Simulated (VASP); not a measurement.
Wanted: the native input for a VASP 6.6.1 run.

| Property | Result |
| --- | --- |
| Task | single point |
| Functional | r2SCAN |
| Potentials or basis | VASP PAW PBE potentials, release 64 (In_d, Sb) |
| Cutoff | 550 eV |
| k mesh | 10 × 10 × 10 |
| Occupations | gaussian, width 0.01 eV |
| Spin | no spin polarisation |
| Dipole correction | no |
| Further INCAR settings | ALGO = Normal; EDIFF = 1e-06; NBANDS = 16 |

InSb:

```
In Sb
1.0
     0.00000    3.24487    3.24487
     3.24487    0.00000    3.24487
     3.24487    3.24487    0.00000
In Sb
1 1
Direct
  0.00000 0.00000 0.00000
  0.25000 0.25000 0.25000
```

One way to write it, as run:

POSCAR

```
InSb
1.0
    0.0000000000      3.2448727774      3.2448727774
    3.2448727774      0.0000000000      3.2448727774
    3.2448727774      3.2448727774      0.0000000000
In Sb
1 1
Direct
    0.0000000000      0.0000000000      0.0000000000
    0.2500000000      0.2500000000      0.2500000000
```

INCAR.step1

```
SYSTEM = InSb
ALGO = Normal
EDIFF = 1E-5
ENCUT = 550
GGA = PE
GGA_COMPAT = .FALSE.
ISMEAR = 0
LASPH = .TRUE.
LCHARG = .FALSE.
LREAL = .FALSE.
LWAVE = .TRUE.
NBANDS = 16
NELM = 120
PREC = Accurate
SIGMA = 0.01
```

INCAR.step2

```
SYSTEM = InSb
ALGO = Normal
EDIFF = 1E-6
ENCUT = 550
GGA_COMPAT = .FALSE.
ISIF = 2
ISMEAR = 0
ISTART = 1
LASPH = .TRUE.
LCHARG = .FALSE.
LMIXTAU = .TRUE.
LREAL = .FALSE.
LWAVE = .FALSE.
METAGGA = R2SCAN
NBANDS = 16
NELM = 120
PREC = Accurate
SIGMA = 0.01
```

KPOINTS

```
k-points
0
G
  10 10 10
  0 0 0
```

Potentials or basis: VASP PAW PBE potentials, release 64 (In_d, Sb).

Run with:

```bash
$ cat potpaw_PBE.64/In_d/POTCAR potpaw_PBE.64/Sb/POTCAR > POTCAR
$ cp INCAR.step1 INCAR
$ mpirun -np 1 vasp_std > vasp.out
$ cp INCAR.step2 INCAR
$ mpirun -np 1 vasp_std > vasp.out
```

Results of the run:

| Property | Result |
| --- | --- |
| Pressure | 1.4 GPa |
| Band gap on the k mesh | 0.21 eV |

Caveat: semilocal functionals underestimate gaps, and a narrow one can read as zero; the PAW data sets were made with another functional, which shifts forces and pressure a little; spin-orbit coupling is left out, which moves the levels of the heavy elements.

It took 3.6 min on 1 thread of Intel(R) Xeon(R) Processor (Emerald Rapids), with other jobs on the host, peak memory 0.25 GiB.
